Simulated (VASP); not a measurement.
Input of a VASP 6.6.1 run:

Contents of INCAR:

```
PREC = Accurate
ENCUT = 400
EDIFF = 1E-6
ISMEAR = -1
SIGMA = 0.05
LREAL = False
LASPH = True
NELM = 120
ALGO = Normal
ISIF = 2
LWAVE = False
LCHARG = False
GGA = PS
NBANDS = 66
GGA_COMPAT = False
```

File KPOINTS:

```
Automatic mesh
0
Gamma
  6 6 1
```

File POSCAR:

```
Cd3Se2S
1.0
    4.3022249176     -0.0000002887      0.0000000000
   -2.1511122088      3.7258362157      0.0000000000
    0.0000000000      0.0000000000     20.4853291841
Cd S Se
6 2 4
Direct
    0.6666670000      0.3333330000      0.1511510000
    0.6666670000      0.3333330000      0.4799120000
    0.6666670000      0.3333330000      0.8225400000
    0.3333330000      0.6666670000      0.3083630000
    0.3333330000      0.6666670000      0.6512430000
    0.3333330000      0.6666670000      0.9939340000
    0.3333330000      0.6666670000      0.1175840000
    0.6666670000      0.3333330000      0.2749730000
    0.3333330000      0.6666670000      0.4376550000
    0.3333330000      0.6666670000      0.7801980000
    0.6666670000      0.3333330000      0.6088700000
    0.6666670000      0.3333330000      0.9514950000
```

Potentials or basis: VASP PAW PBE potentials, release 64 (Cd, S, Se).

Run with:

```console
$ cat potpaw_PBE.64/Cd/POTCAR potpaw_PBE.64/S/POTCAR potpaw_PBE.64/Se/POTCAR > POTCAR
$ mpirun -np 1 vasp_std > vasp.out
```

What does it give for the largest force?

0.005 eV/Å.

Predict the pressure.

-0.8 GPa.

Estimate the band gap on the k mesh.

0.59 eV.

Forces in eV/Å, atoms in the order of the input:
```
Cd   0.000  0.000 -0.002
Cd   0.000  0.000 -0.004
Cd   0.000  0.000 -0.003
Cd   0.000  0.000  0.002
Cd   0.000  0.000 -0.005
Cd   0.000  0.000 -0.002
S    0.000  0.000  0.002
S    0.000  0.000  0.004
Se   0.000  0.000 -0.001
Se   0.000  0.000  0.004
Se   0.000  0.000  0.005
Se   0.000  0.000  0.000
```

Caveat: semilocal functionals underestimate gaps, and a narrow one can read as zero; the PAW data sets were made with another functional, which shifts forces and pressure a little.

Timing: the PBEsol single point behind this (12 atoms in its input) needed 3.8 min on one MPI rank of Intel Xeon (Emerald Rapids). The host was shared with other jobs.
